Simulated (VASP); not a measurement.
# HfB2 (P6/mmm) in VASP: further runs, part 2 of 3

VASP 6.6.1.

### 3 Electric field gradients, PBEsol (zz strain of +1 %)

File INCAR:

```
SYSTEM = HfB2
  PREC = Accurate
  ENCUT = 420
  EDIFF = 1E-8
  ISMEAR = -1
  SIGMA = 0.05
  LREAL = .FALSE.
  LASPH = .TRUE.
  NELM = 120
  ALGO = Normal
  ISIF = 2
  LWAVE = .FALSE.
  LCHARG = .FALSE.
  GGA = PS
  LEFG = .TRUE.
  NBANDS = 15
  GGA_COMPAT = .FALSE.
```

File KPOINTS:

```
Automatic mesh
0
G
  13 13 11
  0 0 0
```

File POSCAR:

```
HfB2
1.0
    3.1400001005      0.0000000000      0.0000000000
   -1.5700000503      2.7193198549      0.0000000000
    0.0000000000      0.0000000000      3.5148000000
Hf B
1 2
Direct
    0.0000000000      0.0000000000      0.0000000000
    0.3333333333      0.6666666667      0.5000000000
    0.6666666667      0.3333333333      0.5000000000
```

Potentials or basis: VASP PAW PBE potentials, release 64 (Hf_pv, B).

The run is started by

```bash
$ cat potpaw_PBE.64/Hf_pv/POTCAR potpaw_PBE.64/B/POTCAR > POTCAR
$ mpirun -np 1 vasp_std > vasp.out
```

OUTCAR:

```text
SYSTEM = HfB2
   PREC = Accurate
   ENCUT = 420
   EDIFF = 1E-8
   ISMEAR = -1
   LREAL = .FALSE.
   LASPH = .TRUE.
   NELM = 120
   ISIF = 2
   GGA = PS

 ion  position               nearest neighbor table
   1  0.000  0.000  0.000-   2 2.52   3 2.52   2 2.52   3 2.52   3 2.52   3 2.52   2 2.52   2 2.52
                             3 2.52   3 2.52   2 2.52   2 2.52
   2  0.333  0.667  0.500-   3 1.81   3 1.81   3 1.81   1 2.52   1 2.52   1 2.52   1 2.52   1 2.52
                             1 2.52
   3  0.667  0.333  0.500-   2 1.81   2 1.81   2 1.81   1 2.52   1 2.52   1 2.52   1 2.52   1 2.52
                             1 2.52

  LATTYP: Found a hexagonal cell.
 ALAT       =     3.1400001005
 C/A-ratio  =     1.1193630215

  Lattice vectors:

 A1 = (   3.1400001005,   0.0000000000,   0.0000000000)
 A2 = (  -1.5700000503,   2.7193198549,   0.0000000000)
 A3 = (   0.0000000000,   0.0000000000,   3.5148000000)

Analysis of symmetry for initial positions (statically):
=====================================================================
 Subroutine PRICEL returns:
 Original cell was already a primitive cell.

 Routine SETGRP: Setting up the symmetry group for a
 hexagonal supercell.

 Subroutine GETGRP returns: Found 24 space group operations
 (whereof 24 operations were pure point group operations)
 out of a pool of 24 trial point group operations.

The static configuration has the point symmetry D_6h.

Analysis of symmetry for dynamics (positions and initial velocities):
=====================================================================
 Subroutine PRICEL returns:
 Original cell was already a primitive cell.

[... 592 lines left out ...]
     13      12.9881      0.00000
     14      14.4570      0.00000
     15      14.7862      0.00000

 [... further k-points ...]

------------------------ aborting loop because EDIFF is reached ----------------------------------------

  FORCE on cell =-STRESS in cart. coord.  units (eV):
  Direction    XX          YY          ZZ          XY          YZ          ZX
  --------------------------------------------------------------------------------------
  -------------------------------------------------------------------------------------
  Total       -0.9831250     -0.9831250     -1.7952653      0.0000000      0.0000000      0.0000000
  in kB      -52.4842213    -52.4842213    -95.8404049      0.0000000      0.0000000      0.0000000
  external PRESSURE =     -66.9362825 kB  Pullay stress =       0.0000000 kB

 VOLUME and BASIS-vectors are now :
 -----------------------------------------------------------------------------
  energy-cutoff  :      420.00
  volume of cell :       30.01
      direct lattice vectors                 reciprocal lattice vectors
     3.140000101  0.000000000  0.000000000     0.318471327  0.183869507  0.000000000
    -1.570000050  2.719319855  0.000000000     0.000000000  0.367739013  0.000000000
     0.000000000  0.000000000  3.514800000     0.000000000  0.000000000  0.284511210

 POSITION                                       TOTAL-FORCE (eV/Angst)
 -----------------------------------------------------------------------------------
      0.00000      0.00000      0.00000        -0.000000      0.000000      0.000000
     -0.00000      1.81288      1.75740         0.000000      0.000000     -0.000000
      1.57000      0.90644      1.75740        -0.000000      0.000000      0.000000
 -----------------------------------------------------------------------------------
    total drift:                               -0.000000      0.000000      0.000000

  FREE ENERGIE OF THE ION-ELECTRON SYSTEM (eV)
  ---------------------------------------------------
  free  energy   TOTEN  =       -27.8446136394 eV

  energy  without entropy=      -27.8429752638  energy(sigma->0) =      -27.84379445

 Electric field gradients (V/A^2)
---------------------------------------------------------------------
 ion       V_xx      V_yy      V_zz      V_xy      V_xz      V_yz
---------------------------------------------------------------------
   1     -41.226   -41.226    82.452    -0.000     0.000    -0.000
   2      -1.124    -1.124     2.249    -0.000     0.000    -0.000
   3      -1.124    -1.124     2.249    -0.000     0.000     0.000
---------------------------------------------------------------------

 Electric field gradients after diagonalization (V/A^2)
 (convention: |V_zz| > |V_xx| > |V_yy|)
----------------------------------------------------------------------
 ion       V_xx      V_yy      V_zz     asymmetry (V_yy - V_xx)/ V_zz
----------------------------------------------------------------------
   1     -41.226   -41.226    82.452       0.000
   2      -1.125    -1.124     2.249       0.000
   3      -1.125    -1.124     2.249       0.000
----------------------------------------------------------------------

           NMR quadrupolar parameters

 Cq : quadrupolar parameter    Cq=e*Q*V_zz/h
 eta: asymmetry parameters     (V_yy - V_xx)/ V_zz
 Q  : nuclear electric quadrupole moment in mb (millibarn)
----------------------------------------------------------------------
 ion       Cq(MHz)       eta       Q (mb)
----------------------------------------------------------------------
   1       0.199       0.000       1.000
   2       0.005       0.000       1.000
   3       0.005       0.000       1.000
----------------------------------------------------------------------
```

OSZICAR:

```text
N       E                     dE             d eps       ncg     rms          rms(c)
DAV:   1     0.197885907570E+02    0.19789E+02   -0.69831E+03  3780   0.853E+02
DAV:   2    -0.287917502331E+02   -0.48580E+02   -0.45663E+02  5126   0.195E+02
DAV:   3    -0.300753216754E+02   -0.12836E+01   -0.12796E+01  4802   0.235E+01
DAV:   4    -0.300804120578E+02   -0.50904E-02   -0.50896E-02  4620   0.186E+00
DAV:   5    -0.300804428449E+02   -0.30787E-04   -0.30786E-04  4788   0.125E-01    0.521E+01
DAV:   6    -0.279582543421E+02    0.21222E+01   -0.25675E+00  4599   0.115E+01    0.381E+01
DAV:   7    -0.279091133468E+02    0.49141E-01   -0.88412E-01  4851   0.680E+00    0.111E+01
DAV:   8    -0.278490805199E+02    0.60033E-01   -0.22412E-01  4403   0.354E+00    0.157E+00
DAV:   9    -0.278449039365E+02    0.41766E-02   -0.19682E-02  4424   0.111E+00    0.453E-01
DAV:  10    -0.278446077729E+02    0.29616E-03   -0.91450E-04  4816   0.253E-01    0.231E-01
DAV:  11    -0.278446158451E+02   -0.80722E-05   -0.66894E-05  4543   0.603E-02    0.896E-02
DAV:  12    -0.278446135827E+02    0.22624E-05   -0.34759E-06  4662   0.135E-02    0.558E-03
DAV:  13    -0.278446136187E+02   -0.35958E-07   -0.24497E-07  4718   0.384E-03    0.141E-03
DAV:  14    -0.278446136311E+02   -0.12459E-07   -0.26655E-08  4578   0.130E-03    0.558E-04
DAV:  15    -0.278446136412E+02   -0.10035E-07   -0.20087E-09  2261   0.361E-04    0.868E-04
DAV:  16    -0.278446136394E+02    0.17753E-08   -0.14669E-10  2030   0.105E-04
   1 F= -.27844614E+02 E0= -.27843794E+02  d E =-.163838E-02
```

stdout:

```text
POSCAR found type information on POSCAR HfB
 POSCAR found :  2 types and       3 ions
 scaLAPACK will be used
 -----------------------------------------------------------------------------
|                                                                             |
|                                                                             |
|     You enforced a specific xc type in the INCAR file but a different       |
|     I HOPE YOU KNOW WHAT YOU ARE DOING!                                     |
|                                                                             |
 -----------------------------------------------------------------------------

 LDA part: xc-table for (Slater+PW92), standard interpolation
 POSCAR, INCAR and KPOINTS ok, starting setup
 FFT: planning ... GRIDC
 FFT: planning ... GRID_SOFT
 FFT: planning ... GRID
 WAVECAR not read
 entering main loop
ion   1

ion   2

ion   3
```

It took 59 s on 1 thread of Intel Xeon 8481C, shared host; peak memory 0.17 GiB.

What came out:

- Free energy: -27.8446 eV
- Pressure: -6.7 GPa
- Band gap on the k mesh: zero (bands 8 and 9 overlap by 1.09 eV)
- Largest electric field gradient by atom: Hf +82.5; B +2.2 V/Å²

Levels at points of the mesh, in eV from the Fermi level:
```
           k point  band 6  band 7  band 8  band 9  band 10  band 11
(0.00, 0.00, 0.00)   -2.89   -2.85   -2.85    3.90     3.90     4.47
```

Electric field gradients, principal values (V/Å²):
| atom | least | middle | greatest (by size) |
| --- | --- | --- | --- |
| 1 Hf | -41.226 | -41.226 | 82.452 |
| 2 B | -1.124 | -1.125 | 2.249 |
| 3 B | -1.124 | -1.125 | 2.249 |

Caveat: the cell differs from its parent crystal (zz strain of +1 %); the cell stands under tension; without QUAD_EFG the Cq values of the log hold for a quadrupole moment of 1 mb, not for the nuclei; the PAW data sets were made with another functional, which shifts forces and pressure a little; spin-orbit coupling is left out, which moves the levels of the heavy elements.

### 4 Electric field gradients, PBEsol (zz strain of -1 %)

File INCAR:

```
SYSTEM = HfB2
ALGO = Normal ; EDIFF = 1E-8
ENCUT = 420 ; GGA = PS
GGA_COMPAT = .FALSE. ; ISIF = 2
ISMEAR = -1 ; LASPH = .TRUE.
LCHARG = .FALSE. ; LEFG = .TRUE.
LREAL = .FALSE. ; LWAVE = .FALSE.
NBANDS = 15 ; NELM = 120
PREC = Accurate ; SIGMA = 0.05
```

File KPOINTS:

```
k-points
0
G
  13 13 11
  0 0 0
```

Changes to POSCAR since step 3:

```diff
@@ -4,3 +4,3 @@
    -1.5700000503      2.7193198549      0.0000000000
-    0.0000000000      0.0000000000      3.5148000000
+    0.0000000000      0.0000000000      3.4452000000
 Hf B
```

Potentials or basis: VASP PAW PBE potentials, release 64 (Hf_pv, B).

The run is started by

```bash
$ cat potpaw_PBE.64/Hf_pv/POTCAR potpaw_PBE.64/B/POTCAR > POTCAR
$ mpirun -np 1 vasp_std > vasp.out
```

OUTCAR:

```text
SYSTEM = HfB2
   EDIFF = 1E-8
   ENCUT = 420
   GGA = PS
   ISIF = 2
   ISMEAR = -1
   LASPH = .TRUE.
   LREAL = .FALSE.
   NELM = 120
   PREC = Accurate

 ion  position               nearest neighbor table
   1  0.000  0.000  0.000-   2 2.50   3 2.50   2 2.50   3 2.50   3 2.50   3 2.50   2 2.50   2 2.50
                             3 2.50   3 2.50   2 2.50   2 2.50
   2  0.333  0.667  0.500-   3 1.81   3 1.81   3 1.81   1 2.50   1 2.50   1 2.50   1 2.50   1 2.50
                             1 2.50
   3  0.667  0.333  0.500-   2 1.81   2 1.81   2 1.81   1 2.50   1 2.50   1 2.50   1 2.50   1 2.50
                             1 2.50

  LATTYP: Found a hexagonal cell.
 ALAT       =     3.1400001005
 C/A-ratio  =     1.0971974171

  Lattice vectors:

[... 634 lines left out ...]
  volume of cell :       29.42
      direct lattice vectors                 reciprocal lattice vectors
     3.140000101  0.000000000  0.000000000     0.318471327  0.183869507  0.000000000
    -1.570000050  2.719319855  0.000000000     0.000000000  0.367739013  0.000000000
     0.000000000  0.000000000  3.445200000     0.000000000  0.000000000  0.290258911

 POSITION                                       TOTAL-FORCE (eV/Angst)
 -----------------------------------------------------------------------------------
      0.00000      0.00000      0.00000         0.000000      0.000000      0.000000
     -0.00000      1.81288      1.72260        -0.000000      0.000000      0.000000
      1.57000      0.90644      1.72260         0.000000      0.000000      0.000000
 -----------------------------------------------------------------------------------
    total drift:                               -0.000000      0.000000      0.000000

  FREE ENERGIE OF THE ION-ELECTRON SYSTEM (eV)
  ---------------------------------------------------
  free  energy   TOTEN  =       -27.8635498770 eV

  energy  without entropy=      -27.8618696502  energy(sigma->0) =      -27.86270976

 Electric field gradients (V/A^2)
---------------------------------------------------------------------
 ion       V_xx      V_yy      V_zz      V_xy      V_xz      V_yz
---------------------------------------------------------------------
   1     -38.610   -38.610    77.219     0.000     0.000    -0.000
   2      -0.566    -0.566     1.132    -0.000     0.000    -0.000
   3      -0.566    -0.566     1.132    -0.000     0.000     0.000
---------------------------------------------------------------------

 Electric field gradients after diagonalization (V/A^2)
 (convention: |V_zz| > |V_xx| > |V_yy|)
----------------------------------------------------------------------
 ion       V_xx      V_yy      V_zz     asymmetry (V_yy - V_xx)/ V_zz
----------------------------------------------------------------------
   1     -38.610   -38.610    77.219       0.000
   2      -0.566    -0.566     1.132       0.000
   3      -0.566    -0.566     1.132       0.000
----------------------------------------------------------------------

           NMR quadrupolar parameters

 Cq : quadrupolar parameter    Cq=e*Q*V_zz/h
 eta: asymmetry parameters     (V_yy - V_xx)/ V_zz
 Q  : nuclear electric quadrupole moment in mb (millibarn)
----------------------------------------------------------------------
 ion       Cq(MHz)       eta       Q (mb)
----------------------------------------------------------------------
   1       0.187       0.000       1.000
   2       0.003       0.000       1.000
   3       0.003       0.000       1.000
----------------------------------------------------------------------
```

stdout:

```text
POSCAR found type information on POSCAR HfB
 POSCAR found :  2 types and       3 ions
 scaLAPACK will be used
 -----------------------------------------------------------------------------
|                                                                             |
|                                                                             |
|     You enforced a specific xc type in the INCAR file but a different       |
|     I HOPE YOU KNOW WHAT YOU ARE DOING!                                     |
|                                                                             |
 -----------------------------------------------------------------------------

 LDA part: xc-table for (Slater+PW92), standard interpolation
 POSCAR, INCAR and KPOINTS ok, starting setup
 FFT: planning ... GRIDC
 FFT: planning ... GRID_SOFT
 FFT: planning ... GRID
 WAVECAR not read
 entering main loop
ion   1

ion   2

ion   3
```

Wall time 28 s (1 thread of Intel Xeon 8481C, shared host); peak memory 0.17 GiB.

Results:

```
Free energy                             : -27.8635 eV
Pressure                                : -2.1 GPa
Band gap on the k mesh                  : zero (bands 8 and 9 overlap by 0.92 eV)
Largest electric field gradient by atom : Hf +77.2; B +1.1 V/Å²
```

Levels at points of the mesh, in eV from the Fermi level:
| k point | band 6 | band 7 | band 8 | band 9 | band 10 | band 11 |
| --- | --- | --- | --- | --- | --- | --- |
| (0.00, 0.00, 0.00) | -3.07 | -3.07 | -2.74 | 3.95 | 3.95 | 4.72 |

Electric field gradients, principal values (V/Å²):
```csv
atom,least,middle,greatest (by size)
1 Hf,-38.610,-38.610,77.219
2 B,-0.566,-0.566,1.132
3 B,-0.566,-0.566,1.132
```

Caveat: the cell differs from its parent crystal (zz strain of -1 %); without QUAD_EFG the Cq values of the log hold for a quadrupole moment of 1 mb, not for the nuclei; the PAW data sets were made with another functional, which shifts forces and pressure a little; spin-orbit coupling is left out, which moves the levels of the heavy elements.

[end of part 2 of 3]
